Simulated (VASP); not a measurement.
# SbSe5 (P-6m2) in VASP: single point with PBE

Aim: the single point of SbSe5 with PBE.

Everything below comes from runs of VASP 6.6.1. Logs are shortened: lines on timing, memory, paths and dates and some standing lists are left out, and cuts for length are marked.

## (1) The cell of the first run

Symmetry: P-6m2, No. 187, hexagonal system. The conventional cell has a = 3.814 Å, b = 3.814 Å, c = 11.877 Å, α = 90.00°, β = 90.00°, γ = 120.00°. Within 3.9 Å of Sb (site symmetry -6m2) lie 6 Se at 2.87 Å and 6 Sb at 3.81 Å. Within 3.9 Å of Se (site symmetry 3m) lie 13 Se at 2.81 to 3.81 Å. Se (site symmetry -6m2) has 12 Se at 2.81 to 3.81 Å within 3.9 Å. Se (site symmetry 3m) has 3 Sb at 2.87 Å and 10 Se at 3.22 to 3.81 Å within 3.9 Å.

The cell was generated, and may not be a known phase.

## (2) Single point, PBE

Contents of INCAR:

```
PREC = Accurate ; ENCUT = 500
EDIFF = 1E-6 ; ISMEAR = 0
SIGMA = 0.2 ; LREAL = False
LASPH = True ; NELM = 120
ALGO = Normal ; ISIF = 2
LWAVE = False ; LCHARG = False
GGA = PE ; NBANDS = 26
GGA_COMPAT = False
```

Contents of KPOINTS:

```
Automatic mesh
0
Gamma
  5 5 2
```

Contents of POSCAR:

```
SbSe5
1.0
    3.8143422935      0.0000000000      0.0000000000
   -1.9071711468      3.3033173249      0.0000000000
    0.0000000000      0.0000000000     11.8765949277
Sb Se
1 5
Direct
    0.6666666667      0.3333333333      0.5000000000
    0.6666666667      0.3333333333      0.8536218802
    0.0000000000      0.0000000000      0.0000000000
    0.6666666667      0.3333333333      0.1463781198
    0.0000000000      0.0000000000      0.3447301399
    0.0000000000      0.0000000000      0.6552698601
```

Potentials or basis: VASP PAW PBE potentials, release 64 (Sb, Se).

The run is started by

```console
> cat potpaw_PBE.64/Sb/POTCAR potpaw_PBE.64/Se/POTCAR > POTCAR
> mpirun -np 1 vasp_std > vasp.out
```

OUTCAR:

```text
PREC = Accurate
   ENCUT = 500
   EDIFF = 1E-6
   ISMEAR = 0
   LREAL = False
   LASPH = True
   NELM = 120
   ISIF = 2
   GGA = PE

 ion  position               nearest neighbor table
   1  0.667  0.333  0.500-   5 2.87   6 2.87   5 2.87   6 2.87   5 2.87   6 2.87
   2  0.667  0.333  0.854-
   3  0.000  0.000  0.000-
   4  0.667  0.333  0.146-
   5  0.000  0.000  0.345-   1 2.87   1 2.87   1 2.87
   6  0.000  0.000  0.655-   1 2.87   1 2.87   1 2.87

  LATTYP: Found a hexagonal cell.
 ALAT       =     3.8143422935
 C/A-ratio  =     3.1136678394

  Lattice vectors:

 A1 = (   3.8143422935,   0.0000000000,   0.0000000000)
 A2 = (  -1.9071711468,   3.3033173249,   0.0000000000)
 A3 = (   0.0000000000,   0.0000000000,  11.8765949277)

Analysis of symmetry for initial positions (statically):
=====================================================================
 Subroutine PRICEL returns:
 Original cell was already a primitive cell.

 Routine SETGRP: Setting up the symmetry group for a
 hexagonal supercell.

 Subroutine GETGRP returns: Found 12 space group operations
 (whereof 12 operations were pure point group operations)
 out of a pool of 24 trial point group operations.

The static configuration has the point symmetry D_3h.

Analysis of symmetry for dynamics (positions and initial velocities):
=====================================================================
 Subroutine PRICEL returns:
 Original cell was already a primitive cell.

 Routine SETGRP: Setting up the symmetry group for a
 hexagonal supercell.

 Subroutine GETGRP returns: Found 12 space group operations
 (whereof 12 operations were pure point group operations)
 out of a pool of 24 trial point group operations.

The dynamic configuration has the point symmetry D_3h.

 Subroutine INISYM returns: Found 12 space group operations
 (whereof 12 operations are pure point group operations),
 and found     1 'primitive' translations

----------------------------------------------------------------------------------------

                                     Primitive cell

  volume of cell :     149.6449

  direct lattice vectors                    reciprocal lattice vectors
     3.814342294  0.000000000  0.000000000     0.262168396  0.151362994  0.000000000
    -1.907171147  3.303317325  0.000000000     0.000000000  0.302725988  0.000000000
     0.000000000  0.000000000 11.876594928     0.000000000  0.000000000  0.084199218

  length of vectors
     3.814342294  3.814342294 11.876594928     0.302725988  0.302725988  0.084199218

  position of ions in fractional coordinates (direct lattice)
     0.666666667  0.333333333  0.500000000
     0.666666667  0.333333333  0.853621880
     0.000000000  0.000000000  0.000000000
     0.666666667  0.333333333  0.146378120
     0.000000000  0.000000000  0.344730140
     0.000000000  0.000000000  0.655269860

  ion indices of the primitive-cell ions
   primitive index   ion index
                 1           1
                 2           2
                 3           3
                 4           4
                 5           5
                 6           6

----------------------------------------------------------------------------------------

 KPOINTS: Automatic mesh

Automatic generation of k-mesh.
 Grid dimensions read from file:
 generate k-points for:    5    5    2

 Generating k-lattice:

  Cartesian coordinates                     Fractional coordinates (reciprocal lattice)
     0.052433679  0.030272599  0.000000000     0.200000000 -0.000000000  0.000000000
     0.000000000  0.060545198  0.000000000     0.000000000  0.200000000  0.000000000
     0.000000000  0.000000000  0.042099609     0.000000000  0.000000000  0.500000000

  Length of vectors
     0.060545198  0.060545198  0.042099609

  Shift w.r.t. Gamma in fractional coordinates (k-lattice)
     0.000000000  0.000000000  0.000000000

 Subroutine IBZKPT returns following result:
 ===========================================

 Found     10 irreducible k-points:

 Following reciprocal coordinates:
            Coordinates               Weight
  0.000000  0.000000  0.000000      1.000000
  0.200000 -0.000000  0.000000      6.000000
  0.400000  0.000000  0.000000      6.000000
  0.200000  0.200000  0.000000      6.000000
  0.400000  0.200000  0.000000      6.000000
  0.000000  0.000000  0.500000      1.000000
  0.200000 -0.000000  0.500000      6.000000
  0.400000  0.000000  0.500000      6.000000
  0.200000  0.200000  0.500000      6.000000
  0.400000  0.200000  0.500000      6.000000
   k-points           NKPTS =     10   k-points in BZ     NKDIM =     10   number of bands    NBANDS=     26
   number of dos      NEDOS =    301   number of ions     NIONS =      6
   total plane-waves  NPLWV =  70560
   dimension x,y,z NGX =    28 NGY =   28 NGZ =   90
   dimension x,y,z NGXF=    56 NGYF=   56 NGZF=  180
   ions per type =               1   5
   NGX,Y,Z   is equivalent  to a cutoff of  12.20, 12.20, 12.60 a.u.
   NGXF,Y,Z  is equivalent  to a cutoff of  24.41, 24.41, 25.20 a.u.
 SYSTEM =  unknown system
   PREC   = accura    normal or accurate (medium, high low for compatibility)
   ISTART =      0    job   : 0-new  1-cont  2-samecut
   ICHARG =      2    charge: 1-file 2-atom 10-const
   ISPIN  =      1    spin polarized calculation?
   LNONCOLLINEAR =      F non collinear calculations
   LSORBIT =      F    spin-orbit coupling
   LASPH  =      T    aspherical Exc in radial PAW
   ENCUT  =  500.0 eV  36.75 Ry    6.06 a.u.   6.95  6.95 21.65*2*pi/ulx,y,z
   NELM   =    120;   NELMIN=  2; NELMDL= -5     # of ELM steps
   EDIFF  = 0.1E-05   stopping-criterion for ELM
   LREAL  =      F    real-space projection
   EDIFFG = 0.1E-04   stopping-criterion for IOM
   NSW    =      0    number of steps for IOM
   IBRION =     -1    ionic relax: 0-MD 1-quasi-New 2-CG
   NFREE  =      0    steps in history (QN), initial steepest desc. (CG)
   ISIF   =      2    stress and relaxation
   ISYM   =      2    0-nonsym 1-usesym 2-fastsym
   POTIM  = 0.5000    time-step for ionic-motion
   TEBEG  =    0.0;   TEEND  =   0.0 temperature during run
   PSTRESS=    0.0 pullay stress
   NELECT =      35.0000    total number of electrons
   NUPDOWN=      -1.0000    fix difference up-down
   EMIN   =  10.00;   EMAX   =-10.00  energy-range for DOS
   EFERMI =   0.00;   METHOD = LEGACY
   ISMEAR =     0;   SIGMA  =   0.20  broadening in eV -4-tet -1-fermi 0-gaus
   EFERMI_NEDOS =   21; number of points for ismear=-14 and -15
   IALGO  =     38    algorithm
   IMIX   =      4    mixing-type and parameters
     AMIX     =   0.40;   BMIX     =  1.00
     AMIX_MAG =   1.60;   BMIX_MAG =  1.00
  volume/ion in A,a.u.               =      24.94       168.31
  Fermi-wavevector in a.u.,A,eV,Ry     =   1.008657  1.906086 13.842419  1.017389
  Thomas-Fermi vector in A             =   2.141537
   LORBIT       =      0    0 simple, 1 ext, 2 COOP (PROOUT), +10 PAW based schemes
   GGA     = PE    functional components
   LHFCALC =     F    Hartree Fock is set to
   AEXX    =    0.0000 exact exchange contribution
   IVDW    =     0    specifies the selected vdW correction
   LEPSILON=     F    determine dielectric tensor
   LRPA    =     F    only Hartree local field effects (RPA)
 non-spin polarized calculation
 Gauss-broadening in eV      SIGMA  =   0.20
  energy-cutoff  :      500.00
  volume of cell :      149.64
 maximum number of plane-waves:      3827
 NGX is ok and might be reduce to    28
   NGX = 13   NGY = 13   NGZ = 43

 number of electron      34.9999998 magnetization

 Free energy of the ion-electron system (eV)
  ---------------------------------------------------
  ext. energy  EPLUGINS =         0.00000000
  ---------------------------------------------------
  free energy    TOTEN  =       -20.23806903 eV

  energy without entropy =      -20.16747814  energy(sigma->0) =      -20.20277358

 E-fermi :   4.4845     XC(G=0):  -9.6189

 val. band max:        4.4131846307   @ k =   0.2000  -0.0000   0.0000
 cond. band min:       4.5146519684   @ k =   0.4000   0.2000   0.0000
 fundamental gap:      0.1014673377
 Fermi energy:         4.4845283981

 k-point     1 :       0.0000    0.0000    0.0000
  band No.  band energies     occupation
      1     -11.0961      2.00000
      2      -9.7556      2.00000
      3      -9.1756      2.00000
      4      -7.9913      2.00000
      5      -6.5427      2.00000
      6      -3.9091      2.00000
[... 18 lines left out ...]
     25       9.3295      0.00000
     26      11.4728      0.00000

 k-point     2 :       0.2000   -0.0000    0.0000
  band No.  band energies     occupation
      1     -10.7294      2.00000
      2      -9.3909      2.00000
      3      -8.8833      2.00000
      4      -7.8204      2.00000
      5      -6.7673      2.00000
      6      -4.0799      2.00000
[... 18 lines left out ...]
     25      10.1149      0.00000
     26      11.1881      0.00000

 k-point     3 :       0.4000    0.0000    0.0000
  band No.  band energies     occupation
      1      -9.8227      2.00000
      2      -8.5880      2.00000
      3      -8.2377      2.00000
      4      -7.6227      2.00000
      5      -7.6076      2.00000
      6      -4.6310      2.00000
[... 18 lines left out ...]
     25       9.5825      0.00000
     26      11.3765      0.00000

 k-point     4 :       0.2000    0.2000    0.0000
  band No.  band energies     occupation
      1     -10.0651      2.00000
      2      -8.7827      2.00000
      3      -8.3975      2.00000
      4      -7.6273      2.00000
      5      -7.3523      2.00000
      6      -4.4115      2.00000
[... 18 lines left out ...]
     25      10.6763      0.00000
     26      11.0383      0.00000

 k-point     5 :       0.4000    0.2000    0.0000
  band No.  band energies     occupation
      1      -9.3105      2.00000
      2      -8.2777      2.00000
      3      -8.0953      2.00000
      4      -7.9282      2.00000
      5      -7.6279      2.00000
      6      -4.7939      2.00000
[... 18 lines left out ...]
     25      10.3094      0.00000
     26      12.0141      0.00000

 k-point     6 :       0.0000    0.0000    0.5000
  band No.  band energies     occupation
      1     -11.0873      2.00000
      2      -9.8907      2.00000
      3      -8.6794      2.00000
      4      -8.5036      2.00000
      5      -6.3277      2.00000
      6      -4.0125      2.00000
[... 18 lines left out ...]
     25       9.9035      0.00000
     26      10.3391      0.00000

 k-point     7 :       0.2000   -0.0000    0.5000
  band No.  band energies     occupation
      1     -10.7219      2.00000
      2      -9.5220      2.00000
      3      -8.4326      2.00000
      4      -8.2627      2.00000
      5      -6.6378      2.00000
      6      -4.0806      2.00000
[... 18 lines left out ...]
     25      10.6125      0.00000
     26      10.7258      0.00000

 k-point     8 :       0.4000    0.0000    0.5000
  band No.  band energies     occupation
      1      -9.8183      2.00000
      2      -8.6782      2.00000
      3      -7.9905      2.00000
      4      -7.8521      2.00000
      5      -7.5437      2.00000
      6      -4.6362      2.00000
[... 18 lines left out ...]
     25      10.0988      0.00000
     26      10.1823      0.00000

 k-point     9 :       0.2000    0.2000    0.5000
  band No.  band energies     occupation
      1     -10.0597      2.00000
      2      -8.8913      2.00000
      3      -8.0717      2.00000
      4      -7.9263      2.00000
      5      -7.2830      2.00000
      6      -4.4095      2.00000
[... 18 lines left out ...]
     25      10.9311      0.00000
     26      11.1940      0.00000

 k-point    10 :       0.4000    0.2000    0.5000
  band No.  band energies     occupation
      1      -9.3080      2.00000
      2      -8.2949      2.00000
      3      -8.1416      2.00000
      4      -7.7729      2.00000
      5      -7.7217      2.00000
      6      -4.7912      2.00000
[... 18 lines left out ...]
     25      10.8492      0.00000
     26      10.8742      0.00000

------------------------ aborting loop because EDIFF is reached ----------------------------------------

  FORCE on cell =-STRESS in cart. coord.  units (eV):
  Direction    XX          YY          ZZ          XY          YZ          ZX
  --------------------------------------------------------------------------------------
  -------------------------------------------------------------------------------------
  Total       -0.0632564     -0.0632564     -0.5710413      0.0000000     -0.0000000      0.0000000
  in kB       -0.6772564     -0.6772564     -6.1138701      0.0000000     -0.0000000      0.0000000
  external PRESSURE =      -2.4894610 kB  Pullay stress =       0.0000000 kB

 VOLUME and BASIS-vectors are now :
 -----------------------------------------------------------------------------
  energy-cutoff  :      500.00
  volume of cell :      149.64
      direct lattice vectors                 reciprocal lattice vectors
     3.814342294  0.000000000  0.000000000     0.262168396  0.151362994  0.000000000
    -1.907171147  3.303317325  0.000000000     0.000000000  0.302725988  0.000000000
     0.000000000  0.000000000 11.876594928     0.000000000  0.000000000  0.084199218

 POSITION                                       TOTAL-FORCE (eV/Angst)
 -----------------------------------------------------------------------------------
      1.90717      1.10111      5.93830        -0.000000      0.000000      0.000000
      1.90717      1.10111     10.13812         0.000000      0.000000      0.019197
      0.00000      0.00000      0.00000         0.000000      0.000000      0.000000
      1.90717      1.10111      1.73847         0.000000     -0.000000     -0.019197
      0.00000      0.00000      4.09422        -0.000000      0.000000     -0.016169
      0.00000      0.00000      7.78237        -0.000000      0.000000      0.016169
 -----------------------------------------------------------------------------------
    total drift:                               -0.000000      0.000000      0.000000

  FREE ENERGIE OF THE ION-ELECTRON SYSTEM (eV)
  ---------------------------------------------------
  free  energy   TOTEN  =       -20.2380690265 eV

  energy  without entropy=      -20.1674781428  energy(sigma->0) =      -20.20277358
```

It took 33 s on 1 thread of Intel Xeon 8481C, shared host; peak memory 0.25 GiB.

What came out:

```
Free energy            : -20.2381 eV
Pressure               : -0.2 GPa
Largest force          : 0.019 eV/Å
Band gap on the k mesh : zero (an odd number of electrons rules out a gap without spin polarisation)
```

Forces in eV/Å, atoms in the order of the input:
```
Sb   0.000  0.000  0.000
Se   0.000  0.000  0.019
Se   0.000  0.000  0.000
Se   0.000  0.000 -0.019
Se   0.000  0.000 -0.016
Se   0.000  0.000  0.016
```

Caveat: the k points lie up to 0.38 Å⁻¹ apart, too coarse for converged energies and pressures of a metal; spin-orbit coupling is left out, which moves the levels of the heavy elements; an odd number of electrons without spin polarisation forces a metal; a magnetic or distorted state may lie lower.

The gap in the log of VASP goes by the Fermi energy; the results here count the filled bands.